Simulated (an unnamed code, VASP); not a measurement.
## ZnGaC4N4: VASP beside the unnamed code

INCAR

```
SYSTEM = ZnGaC4N4
  PREC = Accurate
  ENCUT = 520
  EDIFF = 1E-6
  ISMEAR = 0
  SIGMA = 0.1
  LREAL = .FALSE.
  LASPH = .TRUE.
  NELM = 80
  ALGO = Normal
  ISIF = 2
  LWAVE = .FALSE.
  LCHARG = .FALSE.
  GGA = PE
  NBANDS = 42
```

KPOINTS

```
regular mesh
0
G
  4 4 4
  0 0 0
```

Contents of POSCAR:

```
ZnGaC4N4
1.0
    3.5875062500     -3.6226953100      0.0000000000
    3.5875062500      3.6226953100      0.0000000000
    0.0000000000      0.0000000000      7.1750125100
Zn Ga C N
1 1 4 4
Direct
    0.5000000000      0.5000000000      0.5000000000
    0.0000000000      0.0000000000      0.0000000000
    0.8131467400      0.8131467400      0.8131467400
    0.1868532600      0.1868532600      0.1868532600
    0.8131467400      0.8131467400      0.1868532600
    0.1868532600      0.1868532600      0.8131467400
    0.6978417300      0.6978417300      0.6978417300
    0.3021582700      0.3021582700      0.3021582700
    0.6978417300      0.6978417300      0.3021582700
    0.3021582700      0.3021582700      0.6978417300
```

Input for the unnamed code:

```yaml
crystal:
  lattice:
    - [3.58750625, -3.62269531, 0.0]
    - [3.58750625, 3.62269531, 0.0]
    - [0.0, 0.0, 7.17501251]
  atoms:
    - { symbol: Zn, position: [0.5, 0.5, 0.5] }
    - { symbol: Ga, position: [0.0, 0.0, 0.0] }
    - { symbol: C, position: [0.81314674, 0.81314674, 0.81314674] }
    - { symbol: C, position: [0.18685326, 0.18685326, 0.18685326] }
    - { symbol: C, position: [0.81314674, 0.81314674, 0.18685326] }
    - { symbol: C, position: [0.18685326, 0.18685326, 0.81314674] }
    - { symbol: "N", position: [0.69784173, 0.69784173, 0.69784173] }
    - { symbol: "N", position: [0.30215827, 0.30215827, 0.30215827] }
    - { symbol: "N", position: [0.69784173, 0.69784173, 0.30215827] }
    - { symbol: "N", position: [0.30215827, 0.30215827, 0.69784173] }
basis:
  ecutwfc: 420
kpoints:
  mp_grid: { grid: [4, 4, 4] }
hamiltonian:
  xc: pbe
scf:
  occupations: { method: gaussian, width: 0.1 }
  lower_state_search: "off"
output:
  forces: true
  stress: true
  eigenvalues: true
```

Alike in both runs: task single point; functional PBE; k mesh 4 × 4 × 4; occupations gaussian, width 0.1 eV; no spin polarisation.

|  | VASP | unnamed code |
| --- | --- | --- |
| version | VASP 6.6.1 | unnamed code |
| potentials or method | VASP PAW PBE potentials, release 64 (Zn, Ga_d, C, N) | scalar-relativistic, plane waves, PAW |
| plane-wave cutoff (eV) | 520 | 420 |
| valence electrons in the cell | 61 | 61 |

|  | VASP | unnamed code | unnamed code less VASP |
| --- | --- | --- | --- |
| gap on the k mesh at the Fermi level (eV) | none | none | - |
| pressure (GPa) | 6.5 | 6.1 | -0.37 |
| traceless stress, the component that is largest in VASP (GPa) | -5.84 | -5.37 | +0.470 |
| rms of the force components (eV/Å) | 0.704 | 0.851 | +0.1470 |

Atom by atom the forces differ by 0.197 eV/Å (rms over components). A gap of «none» marks a metal or a gap that the smearing closes.

Noted on VASP's run: the standard files for N, O and F lose accuracy on very short bonds.

How long it took:

|  | VASP | unnamed code |
| --- | --- | --- |
| wall time | not given | 5.5 s |
| run on | 1 core | 1 thread |
| processor | AMD EPYC 9R45 (Zen 5) | Intel Xeon 6975P-C (Granite Rapids) |
| launch command | `mpirun -np 1 vasp_std > vasp.out` | `dft run input.yaml --threads 1 --pin off --max-ram 2560MiB --backend cpu --events-out ev --progress --plain --runs-dir out` |

Each time is that of a single run on a shared host, so it is rough. A time includes anything else that the run computed. The unnamed code was a development build.
